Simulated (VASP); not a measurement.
Here is a VASP 6.6.1 calculation.

POSCAR

```
YTe
1.0
    0.0000000000      3.0932125000      3.0475000000
    3.0475000000      0.0000000000      3.0475000000
    3.0475000000      3.0932125000      0.0000000000
Y Te
1 1
Direct
    0.0000000000      0.0000000000      0.0000000000
    0.5000000000      0.5000000000      0.5000000000
```

INCAR.step1

```
  PREC = Accurate
  ENCUT = 520
  ISMEAR = 0
  SIGMA = 0.15
  LREAL = F
  LASPH = T
  NELM = 100
  NBANDS = 16
  GGA = PE
  ALGO = Normal
  EDIFF = 1E-4
  LWAVE = T
  LCHARG = F
```

The input INCAR.step2:

```
  PREC = Accurate
  ENCUT = 520
  EDIFF = 1E-6
  ISMEAR = 0
  SIGMA = 0.15
  LREAL = F
  LASPH = T
  NELM = 100
  ALGO = Normal
  ISIF = 2
  LWAVE = F
  LCHARG = T
  METAGGA = R2SCAN
  LMIXTAU = T
  LELF = T
  LVHAR = T
  NBANDS = 16
  ISTART = 1
```

KPOINTS

```
regular mesh
0
Gamma
  14 14 14
```

Potentials or basis: VASP PAW PBE potentials, release 64 (Y_sv, Te).

The run is started by

```console
$ cat potpaw_PBE.64/Y_sv/POTCAR potpaw_PBE.64/Te/POTCAR > POTCAR
$ cp INCAR.step1 INCAR
$ mpirun -np 1 vasp_std > vasp.out
$ cp INCAR.step2 INCAR
$ mpirun -np 1 vasp_std > vasp.out
```

(1) Estimate the band gap on the k mesh.

(2) Predict the pressure.

## Answers

(1) zero (an odd number of electrons rules out a gap without spin polarisation).

(2) 1.4 GPa.

Caveat: the cell differs from its parent crystal (strain +0.0150 x Voigt [0, 1, 0, 0, 0, 0]); the PAW data sets were made with another functional, which shifts forces and pressure a little; spin-orbit coupling is left out, which moves the levels of the heavy elements; an odd number of electrons without spin polarisation forces a metal; a magnetic or distorted state may lie lower.

Cost: the r2SCAN single point behind this (2 atoms in its input) needed 3.6 min (wall time) on one MPI rank of Intel Xeon 6975P-C (Granite Rapids). The host was shared with other jobs, which can slow a run.
